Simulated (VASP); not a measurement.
# InP (Pmma) in VASP: a series of runs, part 3 of 3

VASP 6.6.1.

### Step 4. Relaxation of cell and atoms, PBE

INCAR

```
PREC     = Accurate       # precision mode
ENCUT    = 600            # plane-wave cutoff, eV
EDIFF    = 1E-7           # SCF threshold, eV
ISMEAR   = 0              # smearing method
SIGMA    = 0.1            # smearing width, eV
LREAL    = F              # projectors in reciprocal space
LASPH    = T              # aspherical terms in the spheres
NELM     = 100            # most SCF steps
ALGO     = Normal         # electronic algorithm
ISIF     = 3              # what is computed and relaxed
LWAVE    = F              # write WAVECAR
LCHARG   = F              # write CHGCAR
GGA      = PE             # functional
IBRION   = 2              # ionic algorithm
NSW      = 90             # ionic steps
EDIFFG   = -0.04          # ionic threshold
```

KPOINTS

```
regular mesh
0
Gamma
  6 4 4
```

POSCAR

```
InP
1.0
    3.2394926505      0.0000000000      0.0000000000
    0.0000000000      5.4399355777      0.0000000000
    0.0000000000      0.0000000000      5.5562925571
In P
2 2
Direct
    0.2500000000      0.5000000000      0.2610461464
    0.7500000000      0.5000000000      0.7389538536
    0.7500000000      0.0000000000      0.8666463206
    0.2500000000      0.0000000000      0.1333536794
```

Potentials or basis: VASP PAW PBE potentials, release 64 (In_d, P).

Launch:

```console
$ cat potpaw_PBE.64/In_d/POTCAR potpaw_PBE.64/P/POTCAR > POTCAR
$ mpirun -np 1 vasp_std > vasp.out
```

OUTCAR:

```text
PREC = Accurate
   ENCUT = 600
   EDIFF = 1E-7
   ISMEAR = 0
   LREAL = F
   LASPH = T
   NELM = 100
   ISIF = 3
   GGA = PE
   IBRION = 2
   NSW = 90
   EDIFFG = -0.04

 ion  position               nearest neighbor table
   1  0.250  0.500  0.261-   4 2.81   4 2.81   2 3.11   2 3.11   2 3.32   2 3.32
   2  0.750  0.500  0.739-   3 2.81   3 2.81   1 3.11   1 3.11   1 3.32   1 3.32
   3  0.750  0.000  0.867-   4 2.20   4 2.20   2 2.81   2 2.81
   4  0.250  0.000  0.133-   3 2.20   3 2.20   1 2.81   1 2.81

  LATTYP: Found a simple orthorhombic cell.
 ALAT       =     3.2394926505
 B/A-ratio  =     1.6792554158
 C/A-ratio  =     1.7151736882

  Lattice vectors:

 A1 = (   3.2394926505,   0.0000000000,   0.0000000000)
 A2 = (   0.0000000000,   5.4399355777,   0.0000000000)
 A3 = (   0.0000000000,   0.0000000000,   5.5562925571)

Analysis of symmetry for initial positions (statically):
=====================================================================
 Subroutine PRICEL returns:
 Original cell was already a primitive cell.

 Routine SETGRP: Setting up the symmetry group for a
 simple orthorhombic supercell.

 Subroutine GETGRP returns: Found  8 space group operations
 (whereof  4 operations were pure point group operations)
 out of a pool of  8 trial point group operations.

The static configuration has the point symmetry C_2h.
 The point group associated with its full space group is D_2h.

Analysis of symmetry for dynamics (positions and initial velocities):
=====================================================================
 Subroutine PRICEL returns:
 Original cell was already a primitive cell.

 Routine SETGRP: Setting up the symmetry group for a
 simple orthorhombic supercell.

 Subroutine GETGRP returns: Found  8 space group operations
 (whereof  4 operations were pure point group operations)
 out of a pool of  8 trial point group operations.

The dynamic configuration has the point symmetry C_2h.
 The point group associated with its full space group is D_2h.

 Subroutine INISYM returns: Found  8 space group operations
 (whereof  4 operations are pure point group operations),
 and found     1 'primitive' translations

----------------------------------------------------------------------------------------

                                     Primitive cell

  volume of cell :      97.9165

  direct lattice vectors                    reciprocal lattice vectors
     3.239492650  0.000000000  0.000000000     0.308690313  0.000000000  0.000000000
     0.000000000  5.439935578  0.000000000     0.000000000  0.183825706  0.000000000
     0.000000000  0.000000000  5.556292557     0.000000000  0.000000000  0.179976124

  length of vectors
     3.239492650  5.439935578  5.556292557     0.308690313  0.183825706  0.179976124

  position of ions in fractional coordinates (direct lattice)
     0.250000000  0.500000000  0.261046146
     0.750000000  0.500000000  0.738953854
     0.750000000  0.000000000  0.866646321
     0.250000000  0.000000000  0.133353679

  ion indices of the primitive-cell ions
   primitive index   ion index
                 1           1
                 2           2
[... 36 lines left out ...]
  0.166667  0.250000  0.000000      4.000000
[... 16 lines left out ...]
  0.333333  0.500000  0.250000      4.000000
  0.500000  0.500000  0.250000      2.000000
 [... further k-points ...]
   k-points           NKPTS =     36   k-points in BZ     NKDIM =     36   number of bands    NBANDS=     22
   number of dos      NEDOS =    301   number of ions     NIONS =      4
   total plane-waves  NPLWV =  64512
   dimension x,y,z NGX =    28 NGY =   48 NGZ =   48
   dimension x,y,z NGXF=    56 NGYF=   96 NGZF=   96
   ions per type =               2   2
   NGX,Y,Z   is equivalent  to a cutoff of  14.37, 14.67, 14.36 a.u.
   NGXF,Y,Z  is equivalent  to a cutoff of  28.74, 29.34, 28.72 a.u.
 SYSTEM =  unknown system
   PREC   = accura    normal or accurate (medium, high low for compatibility)
   ISTART =      0    job   : 0-new  1-cont  2-samecut
   ICHARG =      2    charge: 1-file 2-atom 10-const
   ISPIN  =      1    spin polarized calculation?
   LNONCOLLINEAR =      F non collinear calculations
   LSORBIT =      F    spin-orbit coupling
   LASPH  =      T    aspherical Exc in radial PAW
   ENCUT  =  600.0 eV  44.10 Ry    6.64 a.u.   6.47 10.86 11.10*2*pi/ulx,y,z
   NELM   =    100;   NELMIN=  2; NELMDL= -5     # of ELM steps
   EDIFF  = 0.1E-06   stopping-criterion for ELM
   LREAL  =      F    real-space projection
   EDIFFG = -.4E-01   stopping-criterion for IOM
   NSW    =     90    number of steps for IOM
   IBRION =      2    ionic relax: 0-MD 1-quasi-New 2-CG
   NFREE  =      1    steps in history (QN), initial steepest desc. (CG)
   ISIF   =      3    stress and relaxation
   ISYM   =      2    0-nonsym 1-usesym 2-fastsym
   POTIM  = 0.5000    time-step for ionic-motion
   TEBEG  =    0.0;   TEEND  =   0.0 temperature during run
   PSTRESS=    0.0 pullay stress
   NELECT =      36.0000    total number of electrons
   NUPDOWN=      -1.0000    fix difference up-down
   EMIN   =  10.00;   EMAX   =-10.00  energy-range for DOS
   EFERMI =   0.00;   METHOD = LEGACY
   ISMEAR =     0;   SIGMA  =   0.10  broadening in eV -4-tet -1-fermi 0-gaus
   EFERMI_NEDOS =   21; number of points for ismear=-14 and -15
   IALGO  =     38    algorithm
   IMIX   =      4    mixing-type and parameters
     AMIX     =   0.40;   BMIX     =  1.00
     AMIX_MAG =   1.60;   BMIX_MAG =  1.00
  volume/ion in A,a.u.               =      24.48       165.19
  Fermi-wavevector in a.u.,A,eV,Ry     =   1.172799  2.216269 18.714246  1.375458
  Thomas-Fermi vector in A             =   2.309222
   LORBIT       =      0    0 simple, 1 ext, 2 COOP (PROOUT), +10 PAW based schemes
   GGA     = PE    functional components
   LHFCALC =     F    Hartree Fock is set to
   AEXX    =    0.0000 exact exchange contribution
   IVDW    =     0    specifies the selected vdW correction
   LEPSILON=     F    determine dielectric tensor
   LRPA    =     F    only Hartree local field effects (RPA)
 conjugate gradient relaxation of ions
 non-spin polarized calculation
 Gauss-broadening in eV      SIGMA  =   0.10
  energy-cutoff  :      600.00
  volume of cell :       97.92
 maximum number of plane-waves:      3290
 NGX is ok and might be reduce to    28

--------------------------------------- Ionic step        1  -------------------------------------------

 number of electron      35.9999995 magnetization

 Free energy of the ion-electron system (eV)
  ---------------------------------------------------
  ext. energy  EPLUGINS =         0.00000000
  ---------------------------------------------------
  free energy    TOTEN  =       -16.00990549 eV

  energy without entropy =      -16.00114390  energy(sigma->0) =      -16.00552469

------------------------ aborting loop because EDIFF is reached ----------------------------------------

  FORCE on cell =-STRESS in cart. coord.  units (eV):
  Direction    XX          YY          ZZ          XY          YZ          ZX
  --------------------------------------------------------------------------------------
  -------------------------------------------------------------------------------------
  Total       -0.0783697     -0.1403619      0.2532655      0.0000000      0.0000000      0.0000000
  in kB       -1.2823398     -2.2966989      4.1441055      0.0000000      0.0000000      0.0000000
  external PRESSURE =       0.1883556 kB  Pullay stress =       0.0000000 kB
[... 139 lines left out ...]
--------------------------------------- Ionic step        5  -------------------------------------------

 number of electron      35.9999997 magnetization

 Free energy of the ion-electron system (eV)
  ---------------------------------------------------
  ext. energy  EPLUGINS =         0.00000000
  ---------------------------------------------------
  free energy    TOTEN  =       -16.01337539 eV

  energy without entropy =      -16.00609946  energy(sigma->0) =      -16.00973742

 E-fermi :   6.2346     XC(G=0):  -9.5564

 val. band max:        6.2180667363   @ k =   0.0000   0.5000   0.0000
 cond. band min:       6.2750483931   @ k =   0.3333   0.0000   0.2500
 fundamental gap:      0.0569816568
 Fermi energy:         6.2346233211

 k-point     1 :       0.0000    0.0000    0.0000
  band No.  band energies     occupation
      1      -8.7700      2.00000
      2      -8.6908      2.00000
      3      -8.5193      2.00000
      4      -8.5114      2.00000
      5      -8.5023      2.00000
      6      -8.3236      2.00000
[... 589 lines left out ...]
     21       8.2662      0.00000
     22       8.2662      0.00000

 [... further k-points ...]

------------------------ aborting loop because EDIFF is reached ----------------------------------------

  FORCE on cell =-STRESS in cart. coord.  units (eV):
  Direction    XX          YY          ZZ          XY          YZ          ZX
  --------------------------------------------------------------------------------------
  -------------------------------------------------------------------------------------
  Total        0.1478384      0.0922875      0.0819167      0.0000000      0.0000000     -0.0000000
  in kB        2.4166166      1.5085630      1.3390382      0.0000000      0.0000000     -0.0000000
  external PRESSURE =       1.7547393 kB  Pullay stress =       0.0000000 kB
[... 19 lines left out ...]
  FREE ENERGIE OF THE ION-ELECTRON SYSTEM (eV)
  ---------------------------------------------------
  free  energy   TOTEN  =       -16.0133753867 eV

  energy  without entropy=      -16.0060994557  energy(sigma->0) =      -16.00973742

 reached required accuracy - stopping structural energy minimisation
```

Wall time 8.4 min (1 thread of Oxide Virtual Turin-like, shared host); peak memory 0.25 GiB.

What came out:

| Quantity | Value |
| --- | --- |
| Free energy | -16.0134 eV |
| Relaxed volume | 24.50 Å³/atom |
| Relaxed cell | a = 3.224 Å, b = 5.399 Å, c = 5.631 Å, α = 90.00°, β = 90.00°, γ = 90.00° |
| Space group after relaxing (to 0.1 Å) | Pmma (No. 51) |
| Energy gained by relaxing | 0.9 meV/atom |
| Ionic steps | 5 |
| Pressure after relaxing | 0.2 GPa |
| Largest force after relaxing | 0.029 eV/Å |
| Band gap on the k mesh | zero (bands 18 and 19 overlap by 2.15 eV) |

Forces in eV/Å, atoms in the order of the input:
```
In   0.000  0.000  0.007
In   0.000  0.000 -0.007
P    0.000  0.000  0.029
P    0.000  0.000 -0.029
```

Stress tensor (GPa, compression positive):
```
0.24 0.00 0.00
0.00 0.15 0.00
0.00 0.00 0.13
```

The path:
```
step  energy change (eV)  largest force (eV/Å)  pressure (GPa)  volume (Å³)
   1              0.0000                0.0580            0.02        97.92
   2             -0.0012                0.0561            0.00        97.96
   3             -0.0022                0.1544           -0.05        98.04
   4             -0.0028                0.1128            0.03        98.03
   5             -0.0035                0.0285            0.18        98.01
```

Final structure:
```
In P
1.0
     3.22410    0.00000    0.00000
     0.00000    5.39920    0.00000
     0.00000    0.00000    5.63057
In P
2 2
Direct
  0.25000 0.50000 0.26362
  0.75000 0.50000 0.73638
  0.75000 0.00000 0.86820
  0.25000 0.00000 0.13180
```

Caveat: spin-orbit coupling is left out, which moves the levels of the heavy elements.

### Step 5. Single point, PBE

This run uses another cell than the first one, of 24.40 Å³/atom.

INCAR

```
SYSTEM = InP
ALGO     = Fast           ! electronic algorithm
EDIFF    = 1E-6           ! SCF threshold, eV
ENCUT    = 520            ! plane-wave cutoff, eV
GGA      = PE             ! functional
ISIF     = 2              ! what is computed and relaxed
ISMEAR   = 0              ! smearing method
LASPH    = .TRUE.         ! aspherical terms in the spheres
LCHARG   = .TRUE.         ! write CHGCAR
LELF     = .TRUE.         ! ELF
LREAL    = .FALSE.        ! projectors in reciprocal space
LVHAR    = .TRUE.       
LWAVE    = .FALSE.        ! write WAVECAR
NBANDS   = 26             ! bands
NELM     = 60             ! most SCF steps
PREC     = Accurate       ! precision mode
SIGMA    = 0.1            ! smearing width, eV
```

KPOINTS

```
k-points
0
G
  14 8 8
  0 0 0
```

POSCAR

```
InP
1.0
    3.2386796358      0.0000000000      0.0000000000
    0.0000000000      5.5077036392      0.0000000000
    0.0000000000      0.0000000000      5.4725260661
In P
2 2
Direct
    0.2500000000      0.5000000000      0.2574177153
    0.7500000000      0.5000000000      0.7425822847
    0.7500000000      0.0000000000      0.8642096395
    0.2500000000      0.0000000000      0.1357903605
```

Launch:

```console
$ cat potpaw_PBE.64/In_d/POTCAR potpaw_PBE.64/P/POTCAR > POTCAR
$ mpirun -np 1 vasp_std > vasp.out
```

Run time: 13 min. Hardware: 1 thread of Oxide Virtual Turin-like, shared host; peak memory 0.47 GiB.

The run converged. Its results:

```
Free energy            : -16.0253 eV
Pressure               : -0.1 GPa
Largest force          : 0.064 eV/Å
Band gap on the k mesh : zero (bands 18 and 19 overlap by 2.44 eV)
```

Forces in eV/Å, atoms in the order of the input:
```
In   0.000  0.000 -0.002
In   0.000  0.000  0.002
P    0.000  0.000  0.064
P    0.000  0.000 -0.064
```

Stress tensor (GPa, compression positive):
```
-0.14  0.00  0.00
 0.00  0.00  0.00
 0.00  0.00 -0.19
```

Levels at points of the mesh, in eV from the Fermi level:
| k point | band 14 | band 15 | band 16 | band 17 | band 18 | band 19 | band 20 | band 21 | band 22 | band 23 |
| --- | --- | --- | --- | --- | --- | --- | --- | --- | --- | --- |
| (0.00, 0.00, 0.00) | -5.34 | -2.88 | -2.40 | -1.48 | -1.10 | -1.06 | 2.16 | 2.59 | 4.33 | 6.55 |
| (0.50, 0.00, 0.00) | -4.27 | -3.12 | -3.12 | -2.55 | -2.55 | 1.08 | 1.08 | 2.40 | 2.40 | 3.62 |
| (0.00, 0.50, 0.00) | -3.61 | -3.34 | -3.28 | -2.35 | -0.22 | 1.50 | 2.20 | 3.32 | 4.48 | 5.30 |
| (0.50, 0.50, 0.00) | -4.99 | -3.90 | -3.90 | -0.19 | -0.19 | 1.22 | 1.22 | 1.61 | 1.61 | 3.55 |
| (0.00, 0.00, 0.50) | -5.06 | -5.04 | -2.38 | -2.10 | -1.31 | 1.72 | 3.78 | 4.00 | 5.32 | 5.37 |
| (0.50, 0.00, 0.50) | -4.76 | -2.49 | -2.49 | -1.86 | -1.86 | -1.36 | -1.36 | 3.41 | 3.41 | 3.69 |
| (0.00, 0.50, 0.50) | -6.89 | -2.33 | -1.84 | -0.93 | 1.08 | 1.65 | 2.29 | 2.59 | 4.24 | 4.33 |
| (0.50, 0.50, 0.50) | -4.36 | -4.27 | -4.27 | -2.39 | -2.39 | 1.99 | 1.99 | 3.42 | 3.42 | 4.75 |

Caveat: spin-orbit coupling is left out, which moves the levels of the heavy elements.

### Step 6. Summary

| task | cell | k mesh | cutoff (eV) | gap on the mesh (eV) | pressure (GPa) | largest force (eV/Å) |
| --- | --- | --- | --- | --- | --- | --- |
| single point | a = 3.239, b = 5.440, c = 5.556 Å, 4 atoms, atomic positions A | 6 × 4 × 4 | 520 | none | 0.0 | 0.06 |
| single point | a = 3.232, b = 5.420, c = 5.604 Å, 4 atoms, atomic positions B | 6 × 4 × 4 | 520 | none | -0.1 | 0.10 |
| relaxation of cell and atoms | relaxed from a = 3.239, b = 5.440, c = 5.556 Å, 4 atoms, atomic positions A | 6 × 4 × 4 | 600 | none | 0.2 | 0.03 |
| single point | a = 3.239, b = 5.508, c = 5.473 Å, 4 atoms, atomic positions C | 14 × 8 × 8 | 520 | none | -0.1 | 0.06 |

Alike in all rows: level PBE; potentials or basis VASP PAW PBE potentials, release 64 (In_d, P); no spin polarisation; smearing gaussian 0.1 eV.

Caveats: spin-orbit coupling is left out, which moves the levels of the heavy elements.

Total energies depend on the potentials used, so only differences within one code and one set of settings carry meaning.

The gap in the log of VASP goes by the Fermi energy; the results here count the filled bands.